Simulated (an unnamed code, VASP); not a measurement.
NaH: VASP beside the unnamed code

```xyz
2
Lattice="0.0826 2.5954 2.5954 2.5954 0.0826 2.5954 2.5954 2.5954 0.0826" Properties=species:S:1:pos:R:3 pbc="T T T"
Na    0.0172    0.0172    0.0172
H     1.3011    1.3011    1.3011
```

Change from the starting cell: epitaxial_111 strain -3.2%.

Alike in both runs: task single point; functional PBE; k mesh 8 × 8 × 8; occupations fermi-dirac, width 0.02 eV; no spin polarisation.

```csv
,VASP,unnamed code
version,VASP 6.6.1,unnamed code
potentials or method,"VASP PAW PBE potentials, release 64 (Na_pv, H)","plane waves, PAW"
plane-wave cutoff (eV),520,420
valence electrons in the cell,8,10
```

|  | VASP | unnamed code | unnamed code less VASP |
| --- | --- | --- | --- |
| gap on the k mesh at the Fermi level (eV) | 3.41 | 3.42 | +0.003 |
| pressure (GPa) | 1.2 | 1.2 | +0.02 |
| traceless stress, the component that is largest in VASP (GPa) | -0.47 | -0.47 | 0.000 |

VASP's potentials hold 8 valence electrons a cell and the unnamed code's 10, so a difference there can come from the potentials and not from the codes.
